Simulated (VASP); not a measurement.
# CmC (Fm-3m) in VASP: further runs

The runs below take CmC through single point, with PBEsol.

All numbers are computed with VASP 6.6.1; they aren't measurements. Logs are shortened: lines on timing, memory, paths and dates and some standing lists are left out, and cuts for length are marked.

### Step 1. The cell of the first run

It takes space group Fm-3m (No. 225, cubic). Conventional cell: a = 5.010 Å, b = 5.010 Å, c = 5.010 Å, α = 90.00°, β = 90.00°, γ = 90.00°. Within 3.3 Å of Cm (site symmetry m-3m) lie 6 C at 2.51 Å. C (site symmetry m-3m) has 6 Cm at 2.51 Å within 3.3 Å.

### Step 2. Single point, PBEsol, collinear spin

File INCAR:

```
SYSTEM = CmC
ALGO = Normal
EDIFF = 1E-6
ENCUT = 520
GGA = PS
ISIF = 2
ISMEAR = 0
ISPIN = 2
LASPH = .True.
LCHARG = .False.
LMAXMIX = 6
LORBIT = 11
LREAL = .False.
LWAVE = .False.
MAGMOM = 6.63 0
NBANDS = 22
NELM = 150
PREC = Accurate
SIGMA = 0.05
```

File KPOINTS:

```
k-points
0
Gamma
  10 10 10
  0 0 0
```

File POSCAR:

```
CmC
1.0
    0.0000000000      2.5050348975      2.5050348975
    2.5050348975      0.0000000000      2.5050348975
    2.5050348975      2.5050348975      0.0000000000
Cm C
1 1
Direct
    0.5000000000      0.5000000000      0.5000000000
    0.0000000000      0.0000000000      0.0000000000
```

Potentials or basis: VASP PAW PBE potentials, release 64 (Cm, C).

Launch:

```
$ cat potpaw_PBE.64/Cm/POTCAR potpaw_PBE.64/C/POTCAR > POTCAR
$ mpirun -np 1 vasp_std > vasp.out
```

OUTCAR:

```text
SYSTEM = CmC
   EDIFF = 1E-6
   ENCUT = 520
   GGA = PS
   ISIF = 2
   ISMEAR = 0
   ISPIN = 2
   LASPH = .True.
   LORBIT = 11
   LREAL = .False.
   NELM = 150
   PREC = Accurate

 ion  position               nearest neighbor table
   1  0.500  0.500  0.500-   2 2.51   2 2.51   2 2.51   2 2.51   2 2.51   2 2.51
   2  0.000  0.000  0.000-   1 2.51   1 2.51   1 2.51   1 2.51   1 2.51   1 2.51

  LATTYP: Found a face centered cubic cell.
 ALAT       =     5.0100697950

  Lattice vectors:

 A1 = (   0.0000000000,   2.5050348975,   2.5050348975)
 A2 = (   2.5050348975,   0.0000000000,   2.5050348975)
 A3 = (   2.5050348975,   2.5050348975,   0.0000000000)

Analysis of symmetry for initial positions (statically):
=====================================================================
 Subroutine PRICEL returns:
 Original cell was already a primitive cell.

 Routine SETGRP: Setting up the symmetry group for a
 face centered cubic supercell.

 Subroutine GETGRP returns: Found 48 space group operations
 (whereof 48 operations were pure point group operations)
 out of a pool of 48 trial point group operations.

The static configuration has the point symmetry O_h .

Analysis of symmetry for dynamics (positions and initial velocities):
=====================================================================
 Subroutine PRICEL returns:
 Original cell was already a primitive cell.

 Routine SETGRP: Setting up the symmetry group for a
 face centered cubic supercell.

 Subroutine GETGRP returns: Found 48 space group operations
 (whereof 48 operations were pure point group operations)
 out of a pool of 48 trial point group operations.

The dynamic configuration has the point symmetry O_h .

Analysis of structural, dynamic, and magnetic symmetry:
=====================================================================
 Subroutine PRICEL returns:
 Original cell was already a primitive cell.

 Routine SETGRP: Setting up the symmetry group for a
 face centered cubic supercell.

 Subroutine GETGRP returns: Found 48 space group operations
 (whereof 48 operations were pure point group operations)
 out of a pool of 48 trial point group operations.

The overall configuration has the point symmetry O_h .

 Subroutine INISYM returns: Found 48 space group operations
 (whereof 48 operations are pure point group operations),
 and found     1 'primitive' translations

----------------------------------------------------------------------------------------

                                     Primitive cell

  volume of cell :      31.4392

  direct lattice vectors                    reciprocal lattice vectors
     0.000000000  2.505034897  2.505034897    -0.199598018  0.199598018  0.199598018
     2.505034897  0.000000000  2.505034897     0.199598018 -0.199598018  0.199598018
     2.505034897  2.505034897  0.000000000     0.199598018  0.199598018 -0.199598018

  length of vectors
     3.542654326  3.542654326  3.542654326     0.345713908  0.345713908  0.345713908

  position of ions in fractional coordinates (direct lattice)
     0.500000000  0.500000000  0.500000000
     0.000000000  0.000000000  0.000000000

  ion indices of the primitive-cell ions
   primitive index   ion index
                 1           1
                 2           2

----------------------------------------------------------------------------------------

 KPOINTS: k-points

Automatic generation of k-mesh.
 Grid dimensions read from file:
 generate k-points for:   10   10   10

 Generating k-lattice:

  Cartesian coordinates                     Fractional coordinates (reciprocal lattice)
    -0.019959802  0.019959802  0.019959802     0.100000000  0.000000000  0.000000000
     0.019959802 -0.019959802  0.019959802     0.000000000  0.100000000  0.000000000
     0.019959802  0.019959802 -0.019959802     0.000000000  0.000000000  0.100000000

  Length of vectors
     0.034571391  0.034571391  0.034571391

  Shift w.r.t. Gamma in fractional coordinates (k-lattice)
     0.000000000  0.000000000  0.000000000

 Subroutine IBZKPT returns following result:
 ===========================================

 Found     47 irreducible k-points:

 Following reciprocal coordinates:
            Coordinates               Weight
  0.000000  0.000000  0.000000      1.000000
  0.100000  0.000000  0.000000      8.000000
  0.200000  0.000000  0.000000      8.000000
  0.300000  0.000000  0.000000      8.000000
  0.400000  0.000000  0.000000      8.000000
  0.500000  0.000000  0.000000      4.000000
[... 16 lines left out ...]
  0.300000  0.300000  0.000000      6.000000
  0.400000  0.300000  0.000000     24.000000
 [... further k-points ...]
   k-points           NKPTS =     47   k-points in BZ     NKDIM =     47   number of bands    NBANDS=     22
   number of dos      NEDOS =    301   number of ions     NIONS =      2
   total plane-waves  NPLWV =  21952
   dimension x,y,z NGX =    28 NGY =   28 NGZ =   28
   dimension x,y,z NGXF=    56 NGYF=   56 NGZF=   56
   ions per type =               1   1
   NGX,Y,Z   is equivalent  to a cutoff of  13.14, 13.14, 13.14 a.u.
   NGXF,Y,Z  is equivalent  to a cutoff of  26.28, 26.28, 26.28 a.u.
 SYSTEM =  CmC
   PREC   = accura    normal or accurate (medium, high low for compatibility)
   ISTART =      0    job   : 0-new  1-cont  2-samecut
   ICHARG =      2    charge: 1-file 2-atom 10-const
   ISPIN  =      2    spin polarized calculation?
   LNONCOLLINEAR =      F non collinear calculations
   LSORBIT =      F    spin-orbit coupling
   LASPH  =      T    aspherical Exc in radial PAW
   ENCUT  =  520.0 eV  38.22 Ry    6.18 a.u.   6.59  6.59  6.59*2*pi/ulx,y,z
   NELM   =    150;   NELMIN=  2; NELMDL= -5     # of ELM steps
   EDIFF  = 0.1E-05   stopping-criterion for ELM
   LREAL  =      F    real-space projection
   EDIFFG = 0.1E-04   stopping-criterion for IOM
   NSW    =      0    number of steps for IOM
   IBRION =     -1    ionic relax: 0-MD 1-quasi-New 2-CG
   NFREE  =      0    steps in history (QN), initial steepest desc. (CG)
   ISIF   =      2    stress and relaxation
   ISYM   =      2    0-nonsym 1-usesym 2-fastsym
   POTIM  = 0.5000    time-step for ionic-motion
   TEBEG  =    0.0;   TEEND  =   0.0 temperature during run
   PSTRESS=    0.0 pullay stress
   NELECT =      22.0000    total number of electrons
   NUPDOWN=      -1.0000    fix difference up-down
   EMIN   =  10.00;   EMAX   =-10.00  energy-range for DOS
[... 5 lines left out ...]
     AMIX     =   0.40;   BMIX     =  1.00
     AMIX_MAG =   1.60;   BMIX_MAG =  1.00
  volume/ion in A,a.u.               =      15.72       106.08
  Fermi-wavevector in a.u.,A,eV,Ry     =   1.453423  2.746571 28.741459  2.112438
  Thomas-Fermi vector in A             =   2.570691
   LORBIT       =     11    0 simple, 1 ext, 2 COOP (PROOUT), +10 PAW based schemes
   GGA     = PS    functional components
   LHFCALC =     F    Hartree Fock is set to
   AEXX    =    0.0000 exact exchange contribution
   IVDW    =     0    specifies the selected vdW correction
   LEPSILON=     F    determine dielectric tensor
   LRPA    =     F    only Hartree local field effects (RPA)
 spin polarized calculation
 Gauss-broadening in eV      SIGMA  =   0.05
  energy-cutoff  :      520.00
  volume of cell :       31.44
 maximum number of plane-waves:       873
 NGX is ok and might be reduce to    28
   NGX = 13   NGY = 13   NGZ = 13

 number of electron      22.0000000 magnetization       6.2696025

 Free energy of the ion-electron system (eV)
  ---------------------------------------------------
  ext. energy  EPLUGINS =         0.00000000
  ---------------------------------------------------
  free energy    TOTEN  =       -27.66327024 eV

  energy without entropy =      -27.66174506  energy(sigma->0) =      -27.66250765

 E-fermi :   9.5958     XC(G=0): -12.3499

 val. band max:        9.5806565605   @ k =  -0.3000   0.5000   0.2000
 cond. band min:       9.6080391703   @ k =  -0.4000   0.4000   0.0000
 fundamental gap:      0.0273826098
 Fermi energy:         9.5957832295

 spin component 1

 k-point     1 :       0.0000    0.0000    0.0000
  band No.  band energies     occupation
      1     -41.0057      1.00000
      2     -10.2664      1.00000
      3     -10.2664      1.00000
      4     -10.2664      1.00000
      5      -0.6240      1.00000
      6       7.2362      1.00000
[... 14 lines left out ...]
     21      15.0917      0.00000
     22      20.8872      0.00000

 k-point     2 :       0.1000    0.0000    0.0000
  band No.  band energies     occupation
      1     -40.9999      1.00000
      2     -10.4324      1.00000
      3     -10.2792      1.00000
      4     -10.2792      1.00000
      5      -0.3235      1.00000
      6       7.1329      1.00000
[... 14 lines left out ...]
     21      15.7913      0.00000
     22      21.5036      0.00000

 k-point     3 :       0.2000    0.0000    0.0000
  band No.  band energies     occupation
      1     -40.9846      1.00000
      2     -10.8331      1.00000
      3     -10.3125      1.00000
      4     -10.3125      1.00000
      5       0.4551      1.00000
      6       6.8099      1.00000
[... 14 lines left out ...]
     21      17.5696      0.00000
     22      23.1558      0.00000
[... 476 lines left out ...]
 k-point    23 :       0.3000    0.3000    0.0000
  band No.  band energies     occupation
      1     -40.9525      1.00000
      2     -11.1556      1.00000
      3     -10.5857      1.00000
      4     -10.5857      1.00000
      5       0.9207      1.00000
      6       7.1555      1.00000
[... 14 lines left out ...]
     21      22.0031      0.00000
     22      25.2204      0.00000

 k-point    24 :       0.4000    0.3000    0.0000
  band No.  band energies     occupation
      1     -40.9403      1.00000
      2     -11.3156      1.00000
      3     -10.6817      1.00000
      4     -10.6347      1.00000
      5       0.9749      1.00000
      6       7.3839      1.00000
[... 14 lines left out ...]
     21      22.1828      0.00000
     22      22.9224      0.00000

 [... further k-points ...]

 spin component 2

 k-point     1 :       0.0000    0.0000    0.0000
  band No.  band energies     occupation
      1     -37.5994      1.00000
      2      -7.7262      1.00000
      3      -7.7262      1.00000
      4      -7.7262      1.00000
      5      -0.6792      1.00000
      6       9.0926      1.00000
[... 14 lines left out ...]
     21      15.6928      0.00000
     22      22.3360      0.00000

 k-point     2 :       0.1000    0.0000    0.0000
  band No.  band energies     occupation
      1     -37.5921      1.00000
      2      -7.9557      1.00000
      3      -7.7398      1.00000
      4      -7.7398      1.00000
      5      -0.3393      1.00000
      6       8.7698      1.00000
[... 14 lines left out ...]
     21      16.6874      0.00000
     22      22.9133      0.00000

 k-point     3 :       0.2000    0.0000    0.0000
  band No.  band energies     occupation
      1     -37.5731      1.00000
      2      -8.4841      1.00000
      3      -7.7752      1.00000
      4      -7.7752      1.00000
      5       0.4999      1.00000
      6       7.9357      1.00000
[... 14 lines left out ...]
     21      18.4661      0.00000
     22      24.5162      0.00000
[... 476 lines left out ...]
 k-point    23 :       0.3000    0.3000    0.0000
  band No.  band energies     occupation
      1     -37.5329      1.00000
      2      -8.8487      1.00000
      3      -8.1156      1.00000
      4      -8.1156      1.00000
      5       0.8072      1.00000
      6       7.7470      1.00000
[... 14 lines left out ...]
     21      22.5696      0.00000
     22      26.5792      0.00000

 k-point    24 :       0.4000    0.3000    0.0000
  band No.  band energies     occupation
      1     -37.5177      1.00000
      2      -9.0316      1.00000
      3      -8.2334      1.00000
      4      -8.1733      1.00000
      5       0.8008      1.00000
      6       8.2657      1.00000
[... 14 lines left out ...]
     21      22.8426      0.00000
     22      24.1710      0.00000

 [... further k-points ...]

------------------------ aborting loop because EDIFF is reached ----------------------------------------

  FORCE on cell =-STRESS in cart. coord.  units (eV):
  Direction    XX          YY          ZZ          XY          YZ          ZX
  --------------------------------------------------------------------------------------
  -------------------------------------------------------------------------------------
  Total       -0.3395561     -0.3395561     -0.3395561      0.0000000      0.0000000     -0.0000000
  in kB      -17.3041718    -17.3041718    -17.3041718      0.0000000      0.0000000     -0.0000000
  external PRESSURE =     -17.3041718 kB  Pullay stress =       0.0000000 kB

 VOLUME and BASIS-vectors are now :
 -----------------------------------------------------------------------------
  energy-cutoff  :      520.00
  volume of cell :       31.44
      direct lattice vectors                 reciprocal lattice vectors
     0.000000000  2.505034897  2.505034897    -0.199598018  0.199598018  0.199598018
     2.505034897  0.000000000  2.505034897     0.199598018 -0.199598018  0.199598018
     2.505034897  2.505034897  0.000000000     0.199598018  0.199598018 -0.199598018

 POSITION                                       TOTAL-FORCE (eV/Angst)
 -----------------------------------------------------------------------------------
      2.50503      2.50503      2.50503         0.000000      0.000000      0.000000
      0.00000      0.00000      0.00000        -0.000000     -0.000000     -0.000000
 -----------------------------------------------------------------------------------
    total drift:                                0.000000      0.000000      0.000000

  FREE ENERGIE OF THE ION-ELECTRON SYSTEM (eV)
  ---------------------------------------------------
  free  energy   TOTEN  =       -27.6632702431 eV

  energy  without entropy=      -27.6617450590  energy(sigma->0) =      -27.66250765

 total charge

# of ion       s       p       d       f       tot
--------------------------------------------------
    1        2.195   6.272   1.012   6.878  16.356
    2        0.899   1.383   0.000   0.000   2.282
--------------------------------------------------
tot          3.094   7.655   1.012   6.878  18.638

 magnetization (x)

# of ion       s       p       d       f       tot
--------------------------------------------------
    1        0.016  -0.061   0.170   6.224   6.350
    2       -0.024  -0.233   0.000   0.000  -0.258
--------------------------------------------------
tot         -0.008  -0.294   0.170   6.224   6.092
```

Wall time 38 s (1 thread of Intel Xeon 6975P-C (Granite Rapids), shared host); peak memory 0.23 GiB.

Results:

| Item | Value |
| --- | --- |
| Free energy | -27.6633 eV |
| Pressure | -1.7 GPa |
| Net moment | 6.27 μB per cell |
| Site moments | Cm +6.35; C -0.26 μB |
| Valence electrons inside the program's atomic spheres | Cm 16.36; C 2.28 |

Caveat: the magnetic or orbital state may not be the lowest; the PAW data sets were made with another functional, which shifts forces and pressure a little; spin-orbit coupling is left out, which moves the levels of the heavy elements.

### Step 3. Single point, PBEsol, collinear spin

This run uses another cell than the first one, of 20.48 Å³/atom.

Edit INCAR of step 2 so:

```diff
@@ -9,3 +9,4 @@
 LASPH = .True.
-LCHARG = .False.
+LCHARG = .True.
+LELF = .True.
 LMAXMIX = 6
@@ -13,4 +14,5 @@
 LREAL = .False.
+LVHAR = .True.
 LWAVE = .False.
-MAGMOM = 6.63 0
+MAGMOM = 6 0
 NBANDS = 22
```

File KPOINTS:

```
k-points
0
Gamma
  6 6 6
  0 0 0
```

File POSCAR:

```
CmC
1.0
    0.0000000000      2.7361325015      2.7361325015
    2.7361325015      0.0000000000      2.7361325015
    2.7361325015      2.7361325015      0.0000000000
Cm C
1 1
Direct
    0.5000000000      0.5000000000      0.5000000000
    0.0000000000      0.0000000000      0.0000000000
```

Potentials or basis: VASP PAW PBE potentials, release 64 (Cm, C).

Launch:

```
$ cat potpaw_PBE.64/Cm/POTCAR potpaw_PBE.64/C/POTCAR > POTCAR
$ mpirun -np 1 vasp_std > vasp.out
```

Run time: 35 s. Hardware: 1 thread of Intel Xeon 6975P-C (Granite Rapids), shared host; peak memory 0.22 GiB.

Results (log left out):

| Quantity | Value |
| --- | --- |
| Free energy | -26.8564 eV |
| Pressure | -20.5 GPa |
| Band gap on the k mesh | zero (filled and empty bands overlap) |
| Net moment | 6.01 μB per cell |
| Site moments | Cm +6.47; C -0.41 μB |
| Valence electrons inside the program's atomic spheres | Cm 15.97; C 2.16 |

Levels at points of the mesh, in eV from the Fermi level:
Spin up:
| k point | band 10 | band 11 | band 12 | band 13 | band 14 | band 15 | band 16 | band 17 | band 18 | band 19 |
| --- | --- | --- | --- | --- | --- | --- | --- | --- | --- | --- |
| (0.00, 0.00, 0.00) | -1.51 | -1.51 | -1.51 | 2.57 | 2.57 | 2.57 | 2.58 | 2.58 | 2.58 | 3.52 |
| (0.50, 0.00, 0.00) | -1.57 | -1.57 | -1.50 | -1.48 | -0.82 | -0.82 | 5.56 | 5.70 | 5.70 | 6.45 |
| (0.50, 0.50, 0.00) | -1.64 | -1.64 | -1.60 | -0.10 | 0.09 | 1.83 | 1.83 | 6.05 | 6.06 | 7.06 |
Spin down:
```tsv
k point	band 5	band 6	band 7	band 8	band 9	band 10	band 11	band 12
(0.00, 0.00, 0.00)	-9.49	-0.11	-0.11	-0.11	1.59	2.27	2.27	2.27
(0.50, 0.00, 0.00)	-7.44	-3.22	-1.10	-1.10	1.70	1.82	1.82	2.13
(0.50, 0.50, 0.00)	-8.66	-0.28	-0.03	-0.03	0.95	1.89	1.95	2.04
```

Caveat: the magnetic or orbital state may not be the lowest; the cell stands under tension; the PAW data sets were made with another functional, which shifts forces and pressure a little; spin-orbit coupling is left out, which moves the levels of the heavy elements.

The gap in the log of VASP goes by the Fermi energy; the results here count the filled bands.